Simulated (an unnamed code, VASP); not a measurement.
# MgCdS4 in VASP and in the unnamed code

INCAR

```
SYSTEM = MgCdS4
ALGO = Normal
EDIFF = 1E-6
EDIFFG = -0.04
ENCUT = 600
GGA = PE
IBRION = 2
ISIF = 3
ISMEAR = 0
LASPH = .TRUE.
LCHARG = .FALSE.
LREAL = .FALSE.
LWAVE = .FALSE.
NELM = 80
NSW = 90
PREC = Accurate
SIGMA = 0.1
```

KPOINTS

```
k-points
0
G
  4 4 4
  0 0 0
```

POSCAR

```
MgCdS4
1.0
    4.1180337900      0.0000000000      0.0000000000
    0.0000000000      4.1180337900      0.0000000000
    0.0000000000      0.0000000000      7.2377052600
Mg Cd S
1 1 4
Direct
    0.5000000000      0.5000000000      0.5000000000
    0.0000000000      0.0000000000      0.0000000000
    0.5000000000      0.0000000000      0.0000000000
    0.0000000000      0.5000000000      0.0000000000
    0.0000000000      0.0000000000      0.2737000000
    0.0000000000      0.0000000000      0.7263000000
```

Input for the unnamed code:

```yaml
crystal:
  lattice:
    - [4.11803379, 0.0, 0.0]
    - [0.0, 4.11803379, 0.0]
    - [0.0, 0.0, 7.23770526]
  atoms:
    - { symbol: Mg, position: [0.5, 0.5, 0.5] }
    - { symbol: Cd, position: [0.0, 0.0, 0.0] }
    - { symbol: S, position: [0.5, 0.0, 0.0] }
    - { symbol: S, position: [0.0, 0.5, 0.0] }
    - { symbol: S, position: [0.0, 0.0, 0.2737] }
    - { symbol: S, position: [0.0, 0.0, 0.7263] }
basis:
  ecutwfc: 420
kpoints:
  mp_grid: { grid: [4, 4, 4] }
hamiltonian:
  xc: pbe
scf:
  occupations: { method: gaussian, width: 0.1 }
  lower_state_search: "off"
output:
  forces: true
  stress: true
  eigenvalues: true
relax:
  adjacent_minimum: "off"
  f_tol: 0.04
  max_steps: 70
  cell: { stress_tol: 0.4 }
```

Change from the starting cell: species swapped into the AlTlF4 type (P4/mmm, No. 123).

Alike in both runs: task relaxation of cell and atoms; functional PBE; k mesh 4 × 4 × 4; occupations gaussian, width 0.1 eV; no spin polarisation.

|  | VASP | unnamed code |
| --- | --- | --- |
| version | VASP 6.6.1 | unnamed code |
| potentials or method | VASP PAW PBE potentials, release 64 (Mg, Cd, S), cutoff 600 eV | scalar-relativistic, plane waves, PAW |
| valence electrons in the cell | 38 | 54 |

|  | VASP | unnamed code | unnamed code less VASP |
| --- | --- | --- | --- |
| gap on the k mesh at the Fermi level, each at its own relaxed structure (eV) | none | none | - |
| relaxed volume (Å³/atom) | 33.15 | 33.87 | +0.715 |
| relaxed cell length with the largest relative difference (Å) | 9.295 | 9.569 | +0.2736 |

A gap of «none» marks a metal or a gap that the smearing closes. VASP's potentials hold 38 valence electrons a cell and the unnamed code's 54, so a difference there can come from the potentials and not from the codes.

The k mesh is coarse, so the values compare programs but aren't converged. Noted on VASP's run: the volume moved by over 15 %.

How long it took:

- unnamed code: 169 s of wall time on 1 thread of an Intel Xeon at 2.5 GHz (Skylake/Cascade Lake), started by `dft run input.yaml --threads 1 --pin off --max-ram 2560MiB --backend cpu --events-out ev --progress --plain --runs-dir out`.

Each run was timed once on a host shared with other jobs, which can slow it. The unnamed code's time covers its whole relaxation, of 17 steps. The unnamed code was a development build.
